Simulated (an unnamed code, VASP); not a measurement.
**One calculation of Cu, two programs**

```
CELL_PARAMETERS angstrom
2.56897 0.00000 0.00000
-1.28448 2.22479 0.00000
0.00000 0.00000 6.27683
ATOMIC_POSITIONS crystal
Cu 0.00000 0.00000 0.00000
Cu 0.33333 0.66667 0.33333
Cu 0.66667 0.33333 0.66667
```

Alike in both runs: functional PBE; k mesh 18 × 18 × 7; occupations gaussian, width 0.1 eV; no spin polarisation.

The unnamed code relaxed the structure, and its values are those at the end. VASP's run is a single point on that final structure, the one shown.

|  | VASP | unnamed code |
| --- | --- | --- |
| version | VASP 6.6.1 | unnamed code |
| potentials or method | VASP PAW PBE potentials, release 64 (Cu) | scalar-relativistic, plane waves, PAW |
| plane-wave cutoff (eV) | 520 | 420 |
| valence electrons in the cell | 33 | 57 |

The unnamed code gave:

| Item | Value |
| --- | --- |
| gap on the k mesh at the Fermi level (eV) | none |
| pressure (GPa) | 0.0 |

Problem. Which values does VASP return?

Solution. gap on the k mesh at the Fermi level (eV): none; pressure (GPa): 0.5.

A gap of «none» marks a metal or a gap that the smearing closes. With one functional, cell and mesh, what is left measures potentials, basis and numerics. VASP's potentials hold 33 valence electrons a cell and the unnamed code's 57, so a difference there can come from the potentials and not from the codes.

Cost of the runs:

|  | unnamed code | VASP |
| --- | --- | --- |
| wall time | 147 s | not given |
| run on | 1 thread | 1 core |
| processor | Intel Xeon at 2.5 GHz (Skylake/Cascade Lake) | Intel Xeon 6975P-C (Granite Rapids) |
| launch command | `dft run input.yaml --threads 1 --pin off --max-ram 2560MiB --backend cpu --events-out ev --progress --plain --runs-dir out` | `mpirun -np 1 vasp_std > vasp.out` |

Each run was timed once on a shared host, so it is rough. The unnamed code's time covers its whole relaxation, of 4 steps. The unnamed code was a development build. These times show the scale of the cost.
